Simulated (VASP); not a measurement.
Here is a VASP 6.6.1 calculation.

Contents of INCAR:

```
SYSTEM = Cr
ALGO = Normal
EDIFF = 1E-6
ENCUT = 520
GGA = PE
ISIF = 2
ISMEAR = -1
LASPH = .TRUE.
LCHARG = .TRUE.
LELF = .TRUE.
LREAL = .FALSE.
LVHAR = .TRUE.
LWAVE = .FALSE.
NBANDS = 19
NELM = 100
PREC = Accurate
SIGMA = 0.1
```

The input KPOINTS:

```
k-points
0
G
  24 24 12
  0 0 0
```

POSCAR

```
Cr
1.0
    2.5853770856      0.0000000000      0.0000000000
   -1.2926885428      2.2390022345      0.0000000000
    0.0000000000      0.0000000000      4.6161650635
Cr
2
Direct
    0.3333333333      0.6666666667      0.2500000000
    0.6666666667      0.3333333333      0.7500000000
```

Potentials or basis: VASP PAW PBE potentials, release 64 (Cr_pv).

The run is started by

```bash
$ cat potpaw_PBE.64/Cr_pv/POTCAR > POTCAR
$ mpirun -np 1 vasp_std > vasp.out
```

(1) Estimate the band gap on the k mesh.

(2) What does it give for the pressure?

Answers

(1) zero (band 12 reaches 9.71 eV, above the bottom of band 13 at 8.63 eV).

(2) -21.2 GPa.

Caveat: the run has no spin polarisation.

Run time: the PBE single point behind this (2 atoms in its input) took 2.1 min (wall time) on one MPI rank of Intel Xeon Platinum 8488C (Sapphire Rapids). The host was shared, so the time is rough.
